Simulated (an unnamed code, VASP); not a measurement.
## GdO in VASP and in the unnamed code

Contents of INCAR:

```
  PREC = Accurate
  ENCUT = 600
  EDIFF = 1E-6
  ISMEAR = -1
  SIGMA = 0.1
  LREAL = F
  LASPH = T
  NELM = 200
  ALGO = Normal
  ISIF = 2
  LWAVE = F
  LCHARG = T
  ISPIN = 2
  MAGMOM = 8.4 8.4 0 0
  LORBIT = 11
  LMAXMIX = 6
  GGA = PE
  LELF = T
  LVHAR = T
  NBANDS = 36
  GGA_COMPAT = F
```

The input KPOINTS:

```
Automatic mesh
0
Gamma
  9 9 9
```

POSCAR

```
GdO
1.0
    0.0000000000      5.4000000000      5.4000000000
    2.7000000000      0.0000000000      2.7000000000
    2.7000000000      2.7000000000      0.0000000000
Gd O
2 2
Direct
    0.0000000000      0.0000000000      0.0000000000
    0.5000000000      0.0000000000      0.0000000000
    0.1250000000      0.2500000000      0.2500000000
    0.6250000000      0.2500000000      0.2500000000
```

Input for the unnamed code:

```yaml
crystal:
  lattice:
    - [0.0, 5.4, 5.4]
    - [2.7, 0.0, 2.7]
    - [2.7, 2.7, 0.0]
  atoms:
    - { symbol: Gd, position: [0.0, 0.0, 0.0], spin: 8.4 }
    - { symbol: O, position: [0.125, 0.25, 0.25] }
    - { symbol: Gd, position: [0.5, 0.0, 0.0], spin: 8.4 }
    - { symbol: O, position: [0.625, 0.25, 0.25] }
basis:
  ecutwfc: 557.833418042754
kpoints:
  mp_grid:
    grid: [9, 9, 9]
magnetization:
  spin_polarized: true
scf:
  convergence:
    dr2_threshold: 1.0e-10
  occupations:
    method: fermi_dirac
    width: 0.1
output:
  eigenvalues: true
```

Alike in both runs: task single point; functional PBE; k mesh 9 × 9 × 9; occupations fermi-dirac, width 0.1 eV; collinear spin.

```csv
,VASP,unnamed code
version,VASP 6.6.1,unnamed code
potentials or method,"VASP PAW PBE potentials, release 64 (Gd, O), cutoff 600 eV","plane waves, PAW"
valence electrons in the cell,48,48
```

```csv
,VASP,unnamed code,unnamed code less VASP
gap on the k mesh at the Fermi level (eV),none,none,-
net moment per atom (μB),3.76,3.75,-0.012
size of the moment on the site where the two differ most (μB),6.85,6.80,-0.047
```

Site moments also hang on the region over which each program counts them. A gap of «none» marks a metal or a gap that the smearing closes. The unnamed code's warnings: given moment on shells.

Spin-orbit coupling is off throughout.
